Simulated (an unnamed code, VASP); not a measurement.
**RbNaP3: VASP beside the unnamed code**

INCAR

```
SYSTEM = RbNaP3
ALGO = Fast
EDIFF = 1E-6
ENCUT = 520
GGA = PE
ISIF = 2
ISMEAR = 0
LASPH = .True.
LCHARG = .True.
LELF = .True.
LREAL = .False.
LVHAR = .True.
LWAVE = .False.
NBANDS = 42
NELM = 60
PREC = Accurate
SIGMA = 0.1
```

File KPOINTS:

```
k-points
0
Gamma
  3 3 4
  0 0 0
```

Contents of POSCAR:

```
RbNaP3
1.0
    6.7799351098      0.0000000000      0.0000000000
   -3.3899675549      5.8715960411      0.0000000000
    0.0000000000      0.0000000000      5.7924490014
Rb Na P
2 2 6
Direct
    0.3333333333      0.6666666667      0.7500000000
    0.6666666667      0.3333333333      0.2500000000
    0.0000000000      0.0000000000      0.5000000000
    0.0000000000      0.0000000000      0.0000000000
    0.1460000000      0.2919999999      0.2500000000
    0.8540000000      0.1460000000      0.7500000000
    0.8540000000      0.7080000001      0.7500000000
    0.1460000000      0.8540000000      0.2500000000
    0.7080000001      0.8540000000      0.2500000000
    0.2919999999      0.1460000000      0.7500000000
```

Input for the unnamed code:

```yaml
crystal:
  lattice:
    - [6.7799351098, 0.0, 0.0]
    - [-3.3899675549, 5.8715960411, 0.0]
    - [0.0, 0.0, 5.7924490014]
  atoms:
    - { symbol: Rb, position: [0.3333333333, 0.6666666667, 0.75] }
    - { symbol: Rb, position: [0.6666666667, 0.3333333333, 0.25] }
    - { symbol: Na, position: [0.0, 0.0, 0.5] }
    - { symbol: Na, position: [0.0, 0.0, 0.0] }
    - { symbol: P, position: [0.146, 0.2919999999, 0.25] }
    - { symbol: P, position: [0.854, 0.146, 0.75] }
    - { symbol: P, position: [0.854, 0.7080000001, 0.75] }
    - { symbol: P, position: [0.146, 0.854, 0.25] }
    - { symbol: P, position: [0.7080000001, 0.854, 0.25] }
    - { symbol: P, position: [0.2919999999, 0.146, 0.75] }
basis:
  ecutwfc: 420
kpoints:
  mp_grid: { grid: [3, 3, 4] }
hamiltonian:
  xc: pbe
scf:
  occupations: { method: gaussian, width: 0.1 }
  lower_state_search: "off"
output:
  forces: true
  stress: true
  eigenvalues: true
```

Alike in both runs: task single point; functional PBE; k mesh 3 × 3 × 4; occupations gaussian, width 0.1 eV; no spin polarisation.

|  | VASP | unnamed code |
| --- | --- | --- |
| version | VASP 6.6.1 | unnamed code |
| potentials or method | VASP PAW PBE potentials, release 64 (Rb_sv, Na_pv, P) | scalar-relativistic, plane waves, PAW |
| plane-wave cutoff (eV) | 520 | 420 |
| valence electrons in the cell | 62 | 66 |

```tsv
	VASP	unnamed code	unnamed code less VASP
gap on the k mesh at the Fermi level (eV)	none	none	-
pressure (GPa)	14.0	13.8	-0.23
traceless stress, the component that is largest in VASP (GPa)	5.92	5.85	-0.075
rms of the force components (eV/Å)	1.374	1.353	-0.0208
```

Atom by atom the forces differ by 0.021 eV/Å (rms over components). A gap of «none» marks a metal or a gap that the smearing closes. VASP's potentials hold 62 valence electrons a cell and the unnamed code's 66, so a difference there can come from the potentials and not from the codes.

How long it took:

- unnamed code: 6.3 s of wall time on 1 thread of an Arm Neoverse V1, started by `dft run input.yaml --threads 1 --pin off --max-ram 2560MiB --backend cpu --events-out ev --progress --plain --runs-dir out`.

Each run was timed once on a shared host, so it is rough. A run may also have computed things that aren't shown. The unnamed code was a development build.
